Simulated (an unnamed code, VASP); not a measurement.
**ZrB: VASP beside the unnamed code**

```
Zr B
1.0
     3.30629    0.00000    0.00000
     0.00000    3.35484    0.00000
     0.00000    0.00000    2.94334
Zr B
1 1
Direct
  0.00000 0.50000 0.14302
  0.50000 0.00000 0.76847
```

Alike in both runs: task single point; functional PBE; k mesh 6 × 6 × 6; occupations gaussian, width 0.1 eV; no spin polarisation.

```csv
,VASP,unnamed code
version,VASP 6.6.1,unnamed code
potentials or method,"VASP PAW PBE potentials, release 64 (Zr_sv, B), cutoff 520 eV","scalar-relativistic, plane waves, PAW"
valence electrons in the cell,15,15
```

|  | VASP | unnamed code | unnamed code less VASP |
| --- | --- | --- | --- |
| gap on the k mesh at the Fermi level (eV) | none | none | - |
| pressure (GPa) | -16.1 | -16.2 | -0.05 |
| traceless stress, the component that is largest in VASP (GPa) | 0.17 | 0.17 | +0.008 |
| rms of the force components (eV/Å) | 0.076 | 0.075 | -0.0005 |

Atom by atom the forces differ by 0.001 eV/Å (rms over components). A gap of «none» marks a metal or a gap that the smearing closes.

How long it took:

- unnamed code: 1.8 s of wall time on 1 thread of an Intel Xeon at 2.8 GHz (Skylake/Cascade Lake), started by `dft run input.yaml --threads 1 --pin off --max-ram 2560MiB --backend cpu --events-out ev --progress --plain --runs-dir out`.

Each time is that of a single run on a host shared with other jobs, which can slow it. A run may also have computed things that aren't shown. The unnamed code was a development build.
